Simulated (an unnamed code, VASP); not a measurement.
One calculation of Fe, two programs

```
CELL_PARAMETERS angstrom
2.41459 0.00000 0.00000
0.00000 3.94301 0.00000
0.00000 0.00000 18.27650
ATOMIC_POSITIONS crystal
Fe 0.38328 0.00000 0.44038
Fe 0.00000 0.50000 0.50000
Fe 0.61672 0.00000 0.55962
```

Alike in both runs: functional PBEsol; k mesh 14 × 8 × 1; occupations fermi-dirac, width 0.08 eV; collinear spin.

The unnamed code relaxed the structure, and its values are those at the end. VASP's run is a single point on that final structure, the one shown.

```csv
,VASP,unnamed code
version,VASP 6.6.1,unnamed code
potentials or method,"VASP PAW PBE potentials, release 64 (Fe), cutoff 520 eV","all-electron LAPW, scalar-relativistic"
```

```tsv
	VASP	unnamed code	unnamed code less VASP
rms of the force components (eV/Å)	0.010	0.004	-0.0062
net moment per atom (μB)	2.73	2.72	-0.003
size of the moment on the site where the two differ most (μB)	2.74	2.72	-0.020
```

VASP's potentials were made for PBE, not for PBEsol. Site moments also hang on the region over which each program counts them. The unnamed code ran all-electron here, and VASP with PAW potentials.

Time and hardware:

- unnamed code: 179 s of wall time on 2 threads of an Intel Xeon 6975P-C (Granite Rapids), started by `dft run input.yaml --threads 2 --pin off --max-ram 6144MiB --backend cpu --events-out ev --progress --plain --runs-dir out`.

Each time is that of a single run on a host shared with other jobs, which can slow it. The unnamed code's time covers its whole relaxation, of 2 steps. The unnamed code was a development build.
